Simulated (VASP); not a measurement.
Here is a VASP 6.6.1 calculation.

The input POSCAR:

```
MnO2
1.0
    0.0000000000      2.2465794148      2.2465794148
    2.2465794148      0.0000000000      2.2465794148
    2.2465794148      2.2465794148      0.0000000000
Mn O
1 2
Direct
    0.0000000000      0.0000000000      0.0000000000
    0.2500000000      0.2500000000      0.2500000000
    0.7500000000      0.7500000000      0.7500000000
```

INCAR.step1

```
SYSTEM = MnO2
  PREC = Accurate
  ENCUT = 520
  ISMEAR = -1
  SIGMA = 0.1
  LREAL = .FALSE.
  LASPH = .TRUE.
  NELM = 60
  NBANDS = 20
  GGA = PE
  ALGO = Normal
  EDIFF = 1E-4
  LWAVE = .TRUE.
  LCHARG = .FALSE.
```

Contents of INCAR.step2:

```
SYSTEM = MnO2
  PREC = Accurate
  ENCUT = 520
  EDIFF = 1E-6
  ISMEAR = -1
  SIGMA = 0.1
  LREAL = .FALSE.
  LASPH = .TRUE.
  NELM = 60
  ALGO = Normal
  ISIF = 2
  LWAVE = .FALSE.
  LCHARG = .FALSE.
  METAGGA = R2SCAN
  LMIXTAU = .TRUE.
  NBANDS = 20
  ISTART = 1
```

File KPOINTS:

```
Automatic mesh
0
G
  13 13 13
  0 0 0
```

Potentials or basis: VASP PAW PBE potentials, release 64 (Mn_pv, O).

Launch:

```console
$ cat potpaw_PBE.64/Mn_pv/POTCAR potpaw_PBE.64/O/POTCAR > POTCAR
$ cp INCAR.step1 INCAR
$ mpirun -np 1 vasp_std > vasp.out
$ cp INCAR.step2 INCAR
$ mpirun -np 1 vasp_std > vasp.out
```

Task: Predict the pressure.

Result: 21.6 GPa.

Caveat: the PAW data sets were made with another functional, which shifts forces and pressure a little; an odd number of electrons without spin polarisation forces a metal; a magnetic or distorted state may lie lower; the run has no spin polarisation; semilocal functionals often make such compounds metallic where correlation or magnetic order opens a gap, which also shifts bond lengths. Spin polarisation is off, so any magnetic state and its effect on volume and gap are missing.

Time and hardware: the r2SCAN single point behind this (3 atoms in its input) needed 63 s of wall time on one MPI rank of Intel Xeon Platinum 8559C (Emerald Rapids). The host was shared with other jobs, which can slow a run.
